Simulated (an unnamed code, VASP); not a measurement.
**One calculation of AlRu, two programs**

File POSCAR:

```
AlRu
1.0
    3.0663900000      0.0000000000      0.0000000000
    0.0000000000      3.0663900000      0.0000000000
    0.0000000000      0.0000000000      3.0663900000
Al Ru
1 1
Direct
    0.0000000000      0.0000000000      0.0000000000
    0.5000000000      0.5000000000      0.5000000000
```

The input INCAR.step1:

```
SYSTEM = AlRu
PREC = Accurate
ENCUT = 520
ISMEAR = 0
SIGMA = 0.15
LREAL = .False.
LASPH = .True.
NELM = 80
NBANDS = 16
GGA = PE
ALGO = Normal
EDIFF = 1E-4
LWAVE = .True.
LCHARG = .False.
```

Contents of INCAR.step2:

```
SYSTEM = AlRu
PREC = Accurate
ENCUT = 520
EDIFF = 1E-7
ISMEAR = 0
SIGMA = 0.15
LREAL = .False.
LASPH = .True.
NELM = 80
ALGO = Normal
ISIF = 2
LWAVE = .False.
LCHARG = .False.
METAGGA = R2SCAN
LMIXTAU = .True.
NBANDS = 16
ISTART = 1
```

File KPOINTS:

```
Automatic mesh
0
Gamma
  16 16 16
  0 0 0
```

Input for the unnamed code:

```yaml
crystal:
  lattice:
    - [3.06639, 0.0, 0.0]
    - [0.0, 3.06639, 0.0]
    - [0.0, 0.0, 3.06639]
  atoms:
    - { symbol: Al, position: [0.0, 0.0, 0.0] }
    - { symbol: Ru, position: [0.5, 0.5, 0.5] }
basis:
  ecutwfc: 500
kpoints:
  mp_grid: { grid: [16, 16, 16] }
hamiltonian:
  xc: r2scan
scf:
  occupations: { method: gaussian, width: 0.15 }
output:
  forces: true
  stress: true
  eigenvalues: true
```

Change from the starting cell: strain +0.025 along x and y, +0.025 along z, atoms carried along.

Alike in both runs: task single point; functional r2SCAN; k mesh 16 × 16 × 16; occupations gaussian, width 0.15 eV; no spin polarisation.

|  | VASP | unnamed code |
| --- | --- | --- |
| version | VASP 6.6.1 | unnamed code |
| potentials or method | VASP PAW PBE potentials, release 64 (Al, Ru_pv) | scalar-relativistic, plane waves, PAW |
| plane-wave cutoff (eV) | 520 | 500 |
| valence electrons in the cell | 17 | 19 |

|  | VASP | unnamed code | unnamed code less VASP |
| --- | --- | --- | --- |
| gap on the k mesh at the Fermi level (eV) | none | none | - |
| pressure (GPa) | -15.3 | -15.3 | -0.01 |

VASP's potentials were made for PBE, not for r2SCAN. A gap of «none» marks a metal or a gap that the smearing closes. With one functional, cell and mesh, what is left measures potentials, basis and numerics. VASP's potentials hold 17 valence electrons a cell and the unnamed code's 19, so a difference there can come from the potentials and not from the codes.

How long it took:

|  | unnamed code | VASP |
| --- | --- | --- |
| wall time | 3.4 s | not given |
| run on | 1 thread | 1 core |
| processor | Intel Xeon 6975P-C (Granite Rapids) | Intel Xeon 6975P-C (Granite Rapids) |
| launch command | `dft run input.yaml --threads 1 --pin off --max-ram 2560MiB --backend cpu --events-out ev --progress --plain --runs-dir out` | `mpirun -np 1 vasp_std > vasp.out` |

Each run was timed once on a shared host, so it is rough. A run may also have computed things that aren't shown. The unnamed code was a development build.
